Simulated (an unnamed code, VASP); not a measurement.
# NaHfO: VASP beside the unnamed code

```xyz
6
Lattice="3.5355 0.0000 0.0000 -1.7677 3.0618 0.0000 0.0000 0.0000 12.5553" Properties=species:S:1:pos:R:3 pbc="T T T"
Na    0.0000    0.0000    6.2777
Na    0.0000    0.0000    0.0000
Hf    0.0000    2.0412    3.1388
Hf    1.7677    1.0206    9.4165
O     0.0000    2.0412    9.4165
O     1.7677    1.0206    3.1388
```

Change from the starting cell: species swapped into the DyZnGa type (P6_3/mmc, No. 194).

Alike in both runs: functional PBE; k mesh 12 × 12 × 4; occupations gaussian, width 0.1 eV; no spin polarisation.

The unnamed code relaxed the structure, and its values are those at the end. VASP's run is a single point on that final structure, the one shown.

|  | VASP | unnamed code |
| --- | --- | --- |
| version | VASP 6.6.1 | unnamed code |
| potentials or method | VASP PAW PBE potentials, release 64 (Na_pv, Hf_pv, O) | scalar-relativistic, plane waves, PAW |
| plane-wave cutoff (eV) | 520 | 420 |
| valence electrons in the cell | 46 | 82 |

|  | VASP | unnamed code | unnamed code less VASP |
| --- | --- | --- | --- |
| gap on the k mesh at the Fermi level (eV) | none | none | - |
| pressure (GPa) | -0.6 | 0.0 | +0.63 |

A gap of «none» marks a metal or a gap that the smearing closes. VASP's potentials hold 46 valence electrons a cell and the unnamed code's 82, so a difference there can come from the potentials and not from the codes.

Neither program's run includes spin-orbit coupling.

Time and hardware:

- unnamed code: 55 s of wall time on 1 thread of an Intel Xeon Gold 6455B (Sapphire Rapids), started by `dft run input.yaml --threads 1 --pin off --max-ram 2560MiB --backend cpu --events-out ev --progress --plain --runs-dir out`.

Each time is that of a single run on a shared host, so it is rough. The unnamed code's time covers its whole relaxation, of 5 steps. The unnamed code was a development build.
